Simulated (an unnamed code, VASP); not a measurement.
## One calculation of TiBH, two programs

File INCAR:

```
SYSTEM = TiBH
PREC = Accurate
ENCUT = 600
EDIFF = 1E-6
ISMEAR = 0
SIGMA = 0.1
LREAL = .False.
LASPH = .True.
NELM = 60
ALGO = Normal
ISIF = 3
LWAVE = .False.
LCHARG = .False.
GGA = PE
IBRION = 2
NSW = 90
EDIFFG = -0.04
```

The input KPOINTS:

```
Automatic mesh
0
Gamma
  6 6 4
  0 0 0
```

POSCAR

```
TiBH
1.0
    3.4026812800      0.0000000000      0.0000000000
   -1.7013406400      2.9468084300      0.0000000000
    0.0000000000      0.0000000000      4.9359889800
Ti B H
2 2 2
Direct
    0.0000000000      0.0000000000      0.7422958700
    0.0000000000      0.0000000000      0.2577041300
    0.3333333300      0.6666666700      0.0000000000
    0.6666666700      0.3333333300      0.0000000000
    0.3333333300      0.6666666700      0.5000000000
    0.6666666700      0.3333333300      0.5000000000
```

Input for the unnamed code:

```yaml
crystal:
  lattice:
    - [3.40268128, 0.0, 0.0]
    - [-1.70134064, 2.94680843, 0.0]
    - [0.0, 0.0, 4.93598898]
  atoms:
    - { symbol: Ti, position: [0.0, 0.0, 0.74229587] }
    - { symbol: Ti, position: [0.0, 0.0, 0.25770413] }
    - { symbol: B, position: [0.33333333, 0.66666667, 0.0] }
    - { symbol: B, position: [0.66666667, 0.33333333, 0.0] }
    - { symbol: H, position: [0.33333333, 0.66666667, 0.5] }
    - { symbol: H, position: [0.66666667, 0.33333333, 0.5] }
basis:
  ecutwfc: 420
kpoints:
  mp_grid: { grid: [6, 6, 4] }
hamiltonian:
  xc: pbe
scf:
  occupations: { method: gaussian, width: 0.1 }
  lower_state_search: "off"
output:
  forces: true
  stress: true
  eigenvalues: true
relax:
  adjacent_minimum: "off"
  f_tol: 0.04
  max_steps: 70
  cell: { stress_tol: 0.4 }
```

Alike in both runs: task relaxation of cell and atoms; functional PBE; k mesh 6 × 6 × 4; occupations gaussian, width 0.1 eV; no spin polarisation.

```csv
,VASP,unnamed code
version,VASP 6.6.1,unnamed code
potentials or method,"VASP PAW PBE potentials, release 64 (Ti_sv, B, H)","scalar-relativistic, plane waves, PAW"
plane-wave cutoff (eV),600,420
valence electrons in the cell,32,32
```

```tsv
	VASP	unnamed code	unnamed code less VASP
gap on the k mesh at the Fermi level, each at its own relaxed structure (eV)	none	none	-
relaxed volume (Å³/atom)	7.83	7.81	-0.011
relaxed length of the cell vector where the two differ most in proportion (Å)	3.051	3.048	-0.0031
```

A gap of «none» marks a metal or a gap that the smearing closes.

How long it took:

- unnamed code: 15 s of wall time on 1 thread of an Arm Neoverse V1, started by `dft run input.yaml --threads 1 --pin off --max-ram 2048MiB --backend cpu --events-out ev --progress --plain --runs-dir out`.

Each time is that of a single run on a shared host, so it is rough. The unnamed code's time covers its whole relaxation, of 9 steps. The unnamed code was a development build.
